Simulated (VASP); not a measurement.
Set up this calculation in VASP 6.6.1, as the native input.

```yaml
Task: single point
Functional: PBE
Potentials_or_basis: VASP PAW PBE potentials, release 64 (Ni_sv_GW, O)
Cutoff: 700 eV
k_mesh: 16 × 16 × 10
Occupations: gaussian, width 0.1 eV
Spin: no spin polarisation
Dipole_correction: no
Further_INCAR_settings: ALGO = Normal; EDIFF = 1e-06; NBANDS = 32
```

The structure of NiO lies in POSCAR:

```
NiO
1.0
    2.8302264113      0.0000000000      0.0000000000
    0.0000000000      2.8302264113      0.0000000000
    0.0000000000      0.0000000000      5.0097353332
Ni O
2 2
Direct
    0.0000000000      0.5000000000      0.5000000000
    0.5000000000      0.0000000000      0.0000000000
    0.0000000000      0.0000000000      0.2500000000
    0.0000000000      0.0000000000      0.7500000000
```

One way to write it, as run:

INCAR

```
SYSTEM = NiO
PREC = Accurate ; ENCUT = 700
EDIFF = 1E-6 ; ISMEAR = 0
SIGMA = 0.1 ; LREAL = .False.
LASPH = .True. ; NELM = 120
ALGO = Normal ; ISIF = 2
LWAVE = .False. ; LCHARG = .False.
GGA = PE ; NBANDS = 32
GGA_COMPAT = .False.
```

KPOINTS

```
Automatic mesh
0
Gamma
  16 16 10
  0 0 0
```

Potentials or basis: VASP PAW PBE potentials, release 64 (Ni_sv_GW, O).

The run is started by

```bash
$ cat potpaw_PBE.64/Ni_sv_GW/POTCAR potpaw_PBE.64/O/POTCAR > POTCAR
$ mpirun -np 1 vasp_std > vasp.out
```

Results of the run:

```json
{
 "Pressure": "-0.7 GPa",
 "Band gap on the k mesh": "zero (bands 24 and 25 overlap by 0.32 eV)"
}
```

Caveat: the run has no spin polarisation; semilocal functionals often make such compounds metallic where correlation or magnetic order opens a gap, which also shifts bond lengths.

Wall time 9.2 min on 1 thread of Intel(R) Xeon(R) Platinum 8259CL CPU @ 2.50GHz (Skylake/Cascade Lake), on a shared host, peak memory 0.59 GiB.
